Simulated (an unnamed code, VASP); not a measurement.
**SrO: VASP beside the unnamed code**

The input INCAR:

```
SYSTEM = SrO
PREC = Accurate
ENCUT = 600
EDIFF = 1E-6
ISMEAR = 0
SIGMA = 0.01
LREAL = .False.
LASPH = .True.
NELM = 120
ALGO = Normal
ISIF = 2
LWAVE = .False.
LCHARG = .False.
NBANDS = 15
GGA_COMPAT = .False.
```

File KPOINTS:

```
regular mesh
0
Gamma
  8 8 8
  0 0 0
```

The input POSCAR:

```
SrO
1.0
    0.0000000000      2.5070206759      2.5070206759
    2.5070206759      0.0000000000      2.5070206759
    2.5070206759      2.5070206759      0.0000000000
Sr O
1 1
Direct
    0.0000000000      0.0000000000      0.0000000000
    0.5000000000      0.5000000000      0.5000000000
```

Input for the unnamed code:

```yaml
crystal:
  lattice:
    - [0.0, 2.5070206759, 2.5070206759]
    - [2.5070206759, 0.0, 2.5070206759]
    - [2.5070206759, 2.5070206759, 0.0]
  atoms:
    - { symbol: Sr, position: [0.0, 0.0, 0.0] }
    - { symbol: O, position: [0.5, 0.5, 0.5] }
basis:
  ecutwfc: 420
kpoints:
  mp_grid: { grid: [8, 8, 8] }
  band_path:
    path:
      - [0.0, 0.0, 0.0]
      - [0.0, 0.0, 0.0]
      - [0.5, 0.5, 0.0]
      - [0.5, 0.5, 0.5]
      - [0.5, 0.5, 0.5]
    npoints: 1
hamiltonian:
  xc: lda
  pseudopotentials: { kind: paw, paw: { folder: soft_1 } }
scf:
  occupations: { method: fixed }
  n_extra_bands: 5
output:
  forces: true
  stress: true
  eigenvalues: true
```

Alike in both runs: task single point; functional LDA; k mesh 8 × 8 × 8; no spin polarisation.

|  | VASP | unnamed code |
| --- | --- | --- |
| version | VASP 6.6.1 | unnamed code |
| potentials or method | VASP PAW LDA potentials, release 64 (Sr_sv, O), cutoff 600 eV | scalar-relativistic, plane waves, PAW |
| occupations | gaussian, width 0.01 eV | fixed |
| valence electrons in the cell | 16 | 16 |

|  | VASP | unnamed code | unnamed code less VASP |
| --- | --- | --- | --- |
| gap on the k mesh at the Fermi level (eV) | 3.03 | 3.10 | +0.067 |
| least direct gap on the mesh (eV) | 3.05 | 3.11 | +0.057 |
| pressure (GPa) | 4.2 | 3.4 | -0.83 |

LDA's correlation is that of Perdew and Zunger in VASP and of Perdew and Wang (1992) in the unnamed code.

How long it took:

- unnamed code: 0.49 s of wall time on 4 threads of an Intel Xeon 6975P-C (Granite Rapids), started by `dft run input.yaml --threads 4 --pin off --max-ram 10240MiB --backend cpu --events-out ev --progress --plain --runs-dir out`.

Each time is that of a single run on a host shared with other jobs, which can slow it. A run may also have computed things that aren't shown. The unnamed code was a development build. These times show the scale of the cost.
